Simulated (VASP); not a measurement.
# CaSe (F-43m) in VASP: further runs

Runs on CaSe. Level: PBEsol. Tasks: single point, relaxation of cell and atoms.

Program: VASP 6.6.1. These are calculated values, not measurements. Logs are shortened: lines on timing, memory, paths and dates and some standing lists are left out, and cuts for length are marked.

### Step 1. The cell of the first run

It takes space group F-43m (No. 216, cubic). Conventional cell: a = 6.502 Å, b = 6.502 Å, c = 6.502 Å, α = 90.00°, β = 90.00°, γ = 90.00°. Within 3.7 Å of Ca (site symmetry -43m) lie 4 Se at 2.82 Å. Se (site symmetry -43m) has 4 Ca at 2.82 Å within 3.7 Å.

### Step 2. Single point, PBEsol

INCAR reads:

```
SYSTEM = CaSe
PREC = Accurate
ENCUT = 520
EDIFF = 1E-7
ISMEAR = 0
SIGMA = 0.02
LREAL = .False.
LASPH = .True.
NELM = 100
ALGO = Normal
ISIF = 2
LWAVE = .False.
LCHARG = .True.
GGA = PS
LELF = .True.
LVHAR = .True.
NBANDS = 15
```

KPOINTS reads:

```
Automatic mesh
0
Gamma
  6 6 6
  0 0 0
```

POSCAR reads:

```
CaSe
1.0
    0.0000000000      3.2511157869      3.2511157869
    3.2511157869      0.0000000000      3.2511157869
    3.2511157869      3.2511157869      0.0000000000
Ca Se
1 1
Direct
    0.0000000000      0.0000000000      0.0000000000
    0.2500000000      0.2500000000      0.2500000000
```

Potentials or basis: VASP PAW PBE potentials, release 64 (Ca_sv, Se).

Run with:

```bash
$ cat potpaw_PBE.64/Ca_sv/POTCAR potpaw_PBE.64/Se/POTCAR > POTCAR
$ mpirun -np 1 vasp_std > vasp.out
```

OUTCAR:

```text
SYSTEM = CaSe
   PREC = Accurate
   ENCUT = 520
   EDIFF = 1E-7
   ISMEAR = 0
   LREAL = .False.
   LASPH = .True.
   NELM = 100
   ISIF = 2
   GGA = PS

 ion  position               nearest neighbor table
   1  0.000  0.000  0.000-   2 2.82   2 2.82   2 2.82   2 2.82
   2  0.250  0.250  0.250-   1 2.82   1 2.82   1 2.82   1 2.82

  LATTYP: Found a face centered cubic cell.
 ALAT       =     6.5022315738

  Lattice vectors:

 A1 = (   0.0000000000,   3.2511157869,   3.2511157869)
 A2 = (   3.2511157869,   0.0000000000,   3.2511157869)
 A3 = (   3.2511157869,   3.2511157869,   0.0000000000)

Analysis of symmetry for initial positions (statically):
=====================================================================
 Subroutine PRICEL returns:
 Original cell was already a primitive cell.

 Routine SETGRP: Setting up the symmetry group for a
 face centered cubic supercell.

 Subroutine GETGRP returns: Found 24 space group operations
 (whereof 24 operations were pure point group operations)
 out of a pool of 48 trial point group operations.

The static configuration has the point symmetry T_d .

Analysis of symmetry for dynamics (positions and initial velocities):
=====================================================================
 Subroutine PRICEL returns:
 Original cell was already a primitive cell.

 Routine SETGRP: Setting up the symmetry group for a
 face centered cubic supercell.

 Subroutine GETGRP returns: Found 24 space group operations
 (whereof 24 operations were pure point group operations)
 out of a pool of 48 trial point group operations.

The dynamic configuration has the point symmetry T_d .

 Subroutine INISYM returns: Found 24 space group operations
 (whereof 24 operations are pure point group operations),
 and found     1 'primitive' translations

----------------------------------------------------------------------------------------

                                     Primitive cell

  volume of cell :      68.7270

  direct lattice vectors                    reciprocal lattice vectors
     0.000000000  3.251115787  3.251115787    -0.153793354  0.153793354  0.153793354
     3.251115787  0.000000000  3.251115787     0.153793354 -0.153793354  0.153793354
     3.251115787  3.251115787  0.000000000     0.153793354  0.153793354 -0.153793354

  length of vectors
     4.597772039  4.597772039  4.597772039     0.266377902  0.266377902  0.266377902

  position of ions in fractional coordinates (direct lattice)
     0.000000000  0.000000000  0.000000000
     0.250000000  0.250000000  0.250000000

  ion indices of the primitive-cell ions
   primitive index   ion index
                 1           1
                 2           2

----------------------------------------------------------------------------------------

 KPOINTS: Automatic mesh

Automatic generation of k-mesh.
 Grid dimensions read from file:
 generate k-points for:    6    6    6

 Generating k-lattice:

  Cartesian coordinates                     Fractional coordinates (reciprocal lattice)
    -0.025632226  0.025632226  0.025632226     0.166666667  0.000000000  0.000000000
     0.025632226 -0.025632226  0.025632226     0.000000000  0.166666667  0.000000000
     0.025632226  0.025632226 -0.025632226     0.000000000  0.000000000  0.166666667

  Length of vectors
     0.044396317  0.044396317  0.044396317

  Shift w.r.t. Gamma in fractional coordinates (k-lattice)
     0.000000000  0.000000000  0.000000000

 Subroutine IBZKPT returns following result:
 ===========================================

 Found     16 irreducible k-points:

 Following reciprocal coordinates:
            Coordinates               Weight
  0.000000  0.000000  0.000000      1.000000
  0.166667  0.000000  0.000000      8.000000
  0.333333  0.000000  0.000000      8.000000
  0.500000  0.000000  0.000000      4.000000
  0.166667  0.166667  0.000000      6.000000
  0.333333  0.166667  0.000000     24.000000
[... 8 lines left out ...]
 -0.333333  0.333333  0.166667     24.000000
 -0.333333  0.500000  0.166667     12.000000
   k-points           NKPTS =     16   k-points in BZ     NKDIM =     16   number of bands    NBANDS=     15
   number of dos      NEDOS =    301   number of ions     NIONS =      2
   total plane-waves  NPLWV =  46656
   dimension x,y,z NGX =    36 NGY =   36 NGZ =   36
   dimension x,y,z NGXF=    72 NGYF=   72 NGZF=   72
   ions per type =               1   1
   NGX,Y,Z   is equivalent  to a cutoff of  13.02, 13.02, 13.02 a.u.
   NGXF,Y,Z  is equivalent  to a cutoff of  26.03, 26.03, 26.03 a.u.
 SYSTEM =  CaSe
   PREC   = accura    normal or accurate (medium, high low for compatibility)
   ISTART =      0    job   : 0-new  1-cont  2-samecut
   ICHARG =      2    charge: 1-file 2-atom 10-const
   ISPIN  =      1    spin polarized calculation?
   LNONCOLLINEAR =      F non collinear calculations
   LSORBIT =      F    spin-orbit coupling
   LASPH  =      T    aspherical Exc in radial PAW
   ENCUT  =  520.0 eV  38.22 Ry    6.18 a.u.   8.55  8.55  8.55*2*pi/ulx,y,z
   NELM   =    100;   NELMIN=  2; NELMDL= -5     # of ELM steps
   EDIFF  = 0.1E-06   stopping-criterion for ELM
   LREAL  =      F    real-space projection
   EDIFFG = 0.1E-05   stopping-criterion for IOM
   NSW    =      0    number of steps for IOM
   IBRION =     -1    ionic relax: 0-MD 1-quasi-New 2-CG
   NFREE  =      0    steps in history (QN), initial steepest desc. (CG)
   ISIF   =      2    stress and relaxation
   ISYM   =      2    0-nonsym 1-usesym 2-fastsym
   POTIM  = 0.5000    time-step for ionic-motion
   TEBEG  =    0.0;   TEEND  =   0.0 temperature during run
   PSTRESS=    0.0 pullay stress
   NELECT =      16.0000    total number of electrons
   NUPDOWN=      -1.0000    fix difference up-down
   EMIN   =  10.00;   EMAX   =-10.00  energy-range for DOS
   EFERMI =   0.00;   METHOD = LEGACY
   ISMEAR =     0;   SIGMA  =   0.02  broadening in eV -4-tet -1-fermi 0-gaus
   EFERMI_NEDOS =   21; number of points for ismear=-14 and -15
   IALGO  =     38    algorithm
   IMIX   =      4    mixing-type and parameters
     AMIX     =   0.40;   BMIX     =  1.00
     AMIX_MAG =   1.60;   BMIX_MAG =  1.00
  volume/ion in A,a.u.               =      34.36       231.90
  Fermi-wavevector in a.u.,A,eV,Ry     =   1.007100  1.903142 13.799701  1.014249
  Thomas-Fermi vector in A             =   2.139883
   LORBIT       =      0    0 simple, 1 ext, 2 COOP (PROOUT), +10 PAW based schemes
   GGA     = PS    functional components
   LHFCALC =     F    Hartree Fock is set to
   AEXX    =    0.0000 exact exchange contribution
   IVDW    =     0    specifies the selected vdW correction
   LEPSILON=     F    determine dielectric tensor
   LRPA    =     F    only Hartree local field effects (RPA)
 non-spin polarized calculation
 Gauss-broadening in eV      SIGMA  =   0.02
  energy-cutoff  :      520.00
  volume of cell :       68.73
 maximum number of plane-waves:      1874
 NGX is ok and might be reduce to    36
   NGX = 17   NGY = 17   NGZ = 17

 number of electron      16.0000002 magnetization

 Free energy of the ion-electron system (eV)
  ---------------------------------------------------
  ext. energy  EPLUGINS =         0.00000000
  ---------------------------------------------------
  free energy    TOTEN  =        -9.42767963 eV

  energy without entropy =       -9.42767963  energy(sigma->0) =       -9.42767963

 E-fermi :  -0.1931     XC(G=0):  -7.9023

 val. band max:       -0.3109151979   @ k =  -0.3333   0.3333   0.0000
 cond. band min:       2.8261049177   @ k =   0.0000   0.0000   0.0000
 fundamental gap:      3.1370201156
 Fermi energy:        -0.1931309184

 k-point     1 :       0.0000    0.0000    0.0000
  band No.  band energies     occupation
      1     -39.0578      2.00000
      2     -20.1613      2.00000
      3     -20.1613      2.00000
      4     -20.1613      2.00000
      5     -10.6811      2.00000
      6      -0.4152      2.00000
      7      -0.4152      2.00000
      8      -0.4152      2.00000
      9       2.8261      0.00000
     10       5.1104      0.00000
     11       5.1104      0.00000
     12       7.2279      0.00000
     13       7.2279      0.00000
     14       7.2279      0.00000
     15       8.8613      0.00000

 k-point     2 :       0.1667    0.0000    0.0000
  band No.  band energies     occupation
      1     -39.0573      2.00000
      2     -20.1748      2.00000
      3     -20.1629      2.00000
      4     -20.1629      2.00000
      5     -10.6108      2.00000
      6      -0.8417      2.00000
      7      -0.3889      2.00000
      8      -0.3889      2.00000
      9       3.6199      0.00000
     10       4.9822      0.00000
     11       4.9822      0.00000
     12       6.7474      0.00000
     13       7.2235      0.00000
     14       7.2235      0.00000
     15       8.1157      0.00000

 k-point     3 :       0.3333    0.0000    0.0000
  band No.  band energies     occupation
      1     -39.0562      2.00000
      2     -20.2013      2.00000
      3     -20.1661      2.00000
      4     -20.1661      2.00000
      5     -10.4687      2.00000
      6      -1.3893      2.00000
      7      -0.3445      2.00000
      8      -0.3445      2.00000
      9       4.6699      0.00000
     10       4.9996      0.00000
     11       4.9996      0.00000
     12       5.8730      0.00000
     13       6.6706      0.00000
     14       6.6706      0.00000
     15       7.8817      0.00000
[... 199 lines left out ...]
 k-point    15 :      -0.3333    0.3333    0.1667
  band No.  band energies     occupation
      1     -39.0551      2.00000
      2     -20.2102      2.00000
      3     -20.1826      2.00000
      4     -20.1734      2.00000
      5     -10.3285      2.00000
      6      -1.2181      2.00000
      7      -0.8903      2.00000
      8      -0.3554      2.00000
      9       3.6764      0.00000
     10       4.7465      0.00000
     11       5.4147      0.00000
     12       6.2644      0.00000
     13       6.5467      0.00000
     14       7.4638      0.00000
     15       8.8340      0.00000

 k-point    16 :      -0.3333    0.5000    0.1667
  band No.  band energies     occupation
      1     -39.0549      2.00000
      2     -20.2127      2.00000
      3     -20.1818      2.00000
      4     -20.1769      2.00000
      5     -10.3053      2.00000
      6      -1.3452      2.00000
      7      -0.7154      2.00000
      8      -0.3916      2.00000
      9       3.3253      0.00000
     10       4.6881      0.00000
     11       5.6677      0.00000
     12       5.9662      0.00000
     13       6.4882      0.00000
     14       8.1407      0.00000
     15       9.0232      0.00000

------------------------ aborting loop because EDIFF is reached ----------------------------------------

  FORCE on cell =-STRESS in cart. coord.  units (eV):
  Direction    XX          YY          ZZ          XY          YZ          ZX
  --------------------------------------------------------------------------------------
  -------------------------------------------------------------------------------------
  Total        0.0530279      0.0530279      0.0530279     -0.0000000      0.0000000      0.0000000
  in kB        1.2361975      1.2361975      1.2361975     -0.0000000      0.0000000      0.0000000
  external PRESSURE =       1.2361975 kB  Pullay stress =       0.0000000 kB

 VOLUME and BASIS-vectors are now :
 -----------------------------------------------------------------------------
  energy-cutoff  :      520.00
  volume of cell :       68.73
      direct lattice vectors                 reciprocal lattice vectors
     0.000000000  3.251115787  3.251115787    -0.153793354  0.153793354  0.153793354
     3.251115787  0.000000000  3.251115787     0.153793354 -0.153793354  0.153793354
     3.251115787  3.251115787  0.000000000     0.153793354  0.153793354 -0.153793354

 POSITION                                       TOTAL-FORCE (eV/Angst)
 -----------------------------------------------------------------------------------
      0.00000      0.00000      0.00000        -0.000000     -0.000000     -0.000000
      1.62556      1.62556      1.62556         0.000000      0.000000      0.000000
 -----------------------------------------------------------------------------------
    total drift:                                0.000000      0.000000      0.000000

  FREE ENERGIE OF THE ION-ELECTRON SYSTEM (eV)
  ---------------------------------------------------
  free  energy   TOTEN  =        -9.4276796260 eV

  energy  without entropy=       -9.4276796260  energy(sigma->0) =       -9.42767963
```

It took 12 s on 1 thread of AMD EPYC 9R45 (Zen 5), shared host; peak memory 0.18 GiB.

Results:

| Quantity | Value |
| --- | --- |
| Free energy | -9.4277 eV |
| Pressure | 0.1 GPa |
| Band gap on the k mesh | 3.14 eV, indirect (least direct gap 3.24 eV) |

Caveat: the PAW data sets were made with another functional, which shifts forces and pressure a little. A k mesh can miss the band edges.

### Step 3. Relaxation of cell and atoms, PBEsol

This run uses another cell than the first one, of 33.80 Å³/atom, 0.984 times its volume.

INCAR reads:

```
PREC     = Accurate       # precision mode
ENCUT    = 600            # plane-wave cutoff, eV
EDIFF    = 1E-6           # SCF threshold, eV
ISMEAR   = 0              # smearing method
SIGMA    = 0.02           # smearing width, eV
LREAL    = F              # projectors in reciprocal space
LASPH    = T              # aspherical terms in the spheres
NELM     = 100            # most SCF steps
ALGO     = Normal         # electronic algorithm
ISIF     = 3              # what is computed and relaxed
LWAVE    = F              # write WAVECAR
LCHARG   = F              # write CHGCAR
GGA      = PS             # functional
IBRION   = 2              # ionic algorithm
NSW      = 80             # ionic steps
EDIFFG   = -0.01          # ionic threshold
```

KPOINTS reads:

```
regular mesh
0
Gamma
  6 6 6
```

POSCAR reads:

```
CaSe
1.0
    0.0000000000      3.2333460577      3.2333460577
    3.2333460577      0.0000000000      3.2333460577
    3.2333460577      3.2333460577      0.0000000000
Ca Se
1 1
Direct
    0.0000000000      0.0000000000      0.0000000000
    0.2500000000      0.2500000000      0.2500000000
```

Potentials or basis: VASP PAW PBE potentials, release 64 (Ca_sv, Se).

Run with:

```bash
$ cat potpaw_PBE.64/Ca_sv/POTCAR potpaw_PBE.64/Se/POTCAR > POTCAR
$ mpirun -np 1 vasp_std > vasp.out
```

OUTCAR:

```text
PREC = Accurate
   ENCUT = 600
   EDIFF = 1E-6
   ISMEAR = 0
   LREAL = F
   LASPH = T
   NELM = 100
   ISIF = 3
   GGA = PS
   IBRION = 2
   NSW = 80
   EDIFFG = -0.01

 ion  position               nearest neighbor table
   1  0.000  0.000  0.000-   2 2.80   2 2.80   2 2.80   2 2.80
   2  0.250  0.250  0.250-   1 2.80   1 2.80   1 2.80   1 2.80

  LATTYP: Found a face centered cubic cell.
 ALAT       =     6.4666921154

  Lattice vectors:

 A1 = (   0.0000000000,   3.2333460577,   3.2333460577)
 A2 = (   3.2333460577,   0.0000000000,   3.2333460577)
 A3 = (   3.2333460577,   3.2333460577,   0.0000000000)

Analysis of symmetry for initial positions (statically):
[... 173 lines left out ...]
  -------------------------------------------------------------------------------------
  Total        0.3133637      0.3133637      0.3133637      0.0000000     -0.0000000      0.0000000
  in kB        7.4263032      7.4263032      7.4263032      0.0000000     -0.0000000      0.0000000
  external PRESSURE =       7.4263032 kB  Pullay stress =       0.0000000 kB
[... 59 lines left out ...]
--------------------------------------- Ionic step        3  -------------------------------------------

 number of electron      15.9999999 magnetization

 Free energy of the ion-electron system (eV)
  ---------------------------------------------------
  ext. energy  EPLUGINS =         0.00000000
  ---------------------------------------------------
  free energy    TOTEN  =        -9.42814563 eV

  energy without entropy =       -9.42814563  energy(sigma->0) =       -9.42814563

 E-fermi :  -0.1254     XC(G=0):  -7.8868

 val. band max:       -0.3276415536   @ k =  -0.3333   0.3333   0.0000
 cond. band min:       2.7979392115   @ k =   0.0000   0.0000   0.0000
 fundamental gap:      3.1255807652
 Fermi energy:        -0.1254398628

 k-point     1 :       0.0000    0.0000    0.0000
  band No.  band energies     occupation
      1     -39.0902      2.00000
      2     -20.1928      2.00000
      3     -20.1928      2.00000
      4     -20.1928      2.00000
      5     -10.6926      2.00000
      6      -0.4297      2.00000
      7      -0.4297      2.00000
      8      -0.4297      2.00000
      9       2.7979      0.00000
     10       5.0855      0.00000
     11       5.0855      0.00000
     12       7.1908      0.00000
[... 252 lines left out ...]
  FREE ENERGIE OF THE ION-ELECTRON SYSTEM (eV)
  ---------------------------------------------------
  free  energy   TOTEN  =        -9.4281456310 eV

  energy  without entropy=       -9.4281456310  energy(sigma->0) =       -9.42814563

 reached required accuracy - stopping structural energy minimisation
```

Wall time 25 s (1 thread of AMD EPYC 9R45 (Zen 5), shared host); peak memory 0.21 GiB.

What came out:

| Property | Result |
| --- | --- |
| Free energy | -9.4281 eV |
| Relaxed volume | 34.50 Å³/atom |
| Relaxed cell | a = 4.604 Å, b = 4.604 Å, c = 4.604 Å, α = 60.00°, β = 60.00°, γ = 60.00° |
| Space group after relaxing (to 0.05 Å) | F-43m (No. 216) |
| Energy gained by relaxing | 1.6 meV/atom |
| Ionic steps | 3 |
| Pressure after relaxing | 0.0 GPa |
| Band gap on the k mesh | 3.13 eV, indirect (least direct gap 3.23 eV) |

The path:
```tsv
step	energy change (eV)	largest force (eV/Å)	pressure (GPa)	volume (Å³)
1	0.0000	0.0000	0.74	67.61
2	-0.0031	0.0000	-0.07	69.15
3	-0.0032	0.0000	0.00	69.00
```

Final structure:
```yaml
crystal:
  lattice:
    - [0.00000, 3.25547, 3.25547]
    - [3.25547, 0.00000, 3.25547]
    - [3.25547, 3.25547, 0.00000]
  atoms:
    - { symbol: Ca, position: [0.00000, 0.00000, 0.00000] }
    - { symbol: Se, position: [0.25000, 0.25000, 0.25000] }
```

Caveat: the PAW data sets were made with another functional, which shifts forces and pressure a little.

(Part 1 of 2 ends here.)
